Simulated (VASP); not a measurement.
Wanted: the native input for a VASP 6.6.1 run.

```
Task                   : relaxation of cell and atoms
Functional             : PBE
Potentials or basis    : VASP PAW PBE potentials, release 64 (Sn_d, Te, O)
Cutoff                 : 600 eV
k mesh                 : 3 × 3 × 6
Occupations            : gaussian, width 0.1 eV
Spin                   : no spin polarisation
Dipole correction      : no
Further INCAR settings : ALGO = Normal; EDIFF = 1e-07; IBRION = 2; EDIFFG = -0.04; NSW = 90; ISIF = 3
```

The structure of Sn3TeO2 lies in POSCAR:

```
Sn3TeO2
1.0
    7.4421478205      0.0000000000      0.0000000000
   -3.7210739102      6.4450890712      0.0000000000
    0.0000000000      0.0000000000      3.1372968462
Sn Te O
3 1 2
Direct
    0.5000000000      0.0000000000      0.0000000000
    0.0000000000      0.5000000000      0.0000000000
    0.5000000000      0.5000000000      0.0000000000
    0.0000000000      0.0000000000      0.5000000000
    0.3333333333      0.6666666667      0.0000000000
    0.6666666667      0.3333333333      0.0000000000
```

The cell was generated, and may not be a known phase.

The input as run:

INCAR

```
SYSTEM = Sn3TeO2
  PREC = Accurate
  ENCUT = 600
  EDIFF = 1E-7
  ISMEAR = 0
  SIGMA = 0.1
  LREAL = .FALSE.
  LASPH = .TRUE.
  NELM = 100
  ALGO = Normal
  ISIF = 3
  LWAVE = .FALSE.
  LCHARG = .FALSE.
  GGA = PE
  IBRION = 2
  NSW = 90
  EDIFFG = -0.04
```

KPOINTS

```
regular mesh
0
G
  3 3 6
  0 0 0
```

Potentials or basis: VASP PAW PBE potentials, release 64 (Sn_d, Te, O).

Run with:

```sh
$ cat potpaw_PBE.64/Sn_d/POTCAR potpaw_PBE.64/Te/POTCAR potpaw_PBE.64/O/POTCAR > POTCAR
$ mpirun -np 1 vasp_std > vasp.out
```

It gave:

The relaxed volume is 24.56 Å³/atom. The relaxed cell is a = 7.504 Å, b = 7.504 Å, c = 3.022 Å, α = 90.00°, β = 90.00°, γ = 120.00°. The space group after relaxing (to 0.1 Å) is P6/mmm (No. 191) and the energy gained by relaxing is 12.9 meV/atom. The ionic steps are 6 and the pressure after relaxing is 0.1 GPa. The band gap on the k mesh is zero (bands 30 and 31 overlap by 1.70 eV).

Caveat: spin-orbit coupling is left out, which moves the levels of the heavy elements.

Wall time 4.8 min on 1 thread of Intel(R) Xeon(R) Platinum 8488C (Sapphire Rapids), on a shared host, peak memory 0.36 GiB.
